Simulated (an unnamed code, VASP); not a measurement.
# One calculation of YLuO, two programs

```
Y Lu O
1.0
     3.48389    0.00000    0.00000
    -1.74195    3.01714    0.00000
     0.00000    0.00000    5.63967
Y Lu O
1 1 1
Cartesian
  0.0000 2.0114 1.4237
  1.7419 1.0057 4.3654
  0.0000 0.0000 0.0197
```

Alike in both runs: functional PBE; k mesh 6 × 6 × 4; occupations gaussian, width 0.2 eV; no spin polarisation.

The unnamed code relaxed the structure, and its values are those at the end. VASP's run is a single point on that final structure, the one shown.

|  | VASP | unnamed code |
| --- | --- | --- |
| version | VASP 6.6.1 | unnamed code |
| potentials or method | VASP PAW PBE potentials, release 64 (Y_sv, Lu, O) | scalar-relativistic, plane waves, PAW |
| plane-wave cutoff (eV) | 600 | 420 |
| valence electrons in the cell | 42 | 42 |

VASP gave:

```
gap on the k mesh at the Fermi level (eV) : none
pressure (GPa)                            : 0.1
rms of the force components (eV/Å)        : 0.025
```

Q: What did the unnamed code give for the same quantities?

A: gap on the k mesh at the Fermi level (eV): none; pressure (GPa): 0.0; rms of the force components (eV/Å): 0.009.

A gap of «none» marks a metal or a gap that the smearing closes.

Neither program's run includes spin-orbit coupling.

How long it took:

|  | unnamed code | VASP |
| --- | --- | --- |
| wall time | 68 s | not given |
| run on | 1 thread | 1 core |
| processor | Intel Xeon at 2.7 GHz | Intel Xeon (Emerald Rapids) |
| launch command | `dft run input.yaml --threads 1 --pin off --max-ram 2560MiB --backend cpu --events-out ev --progress --plain --runs-dir out` | `mpirun -np 1 vasp_std > vasp.out` |

Each run was timed once on a shared host, so it is rough. The unnamed code's time covers its whole relaxation, of 9 steps. The unnamed code was a development build.
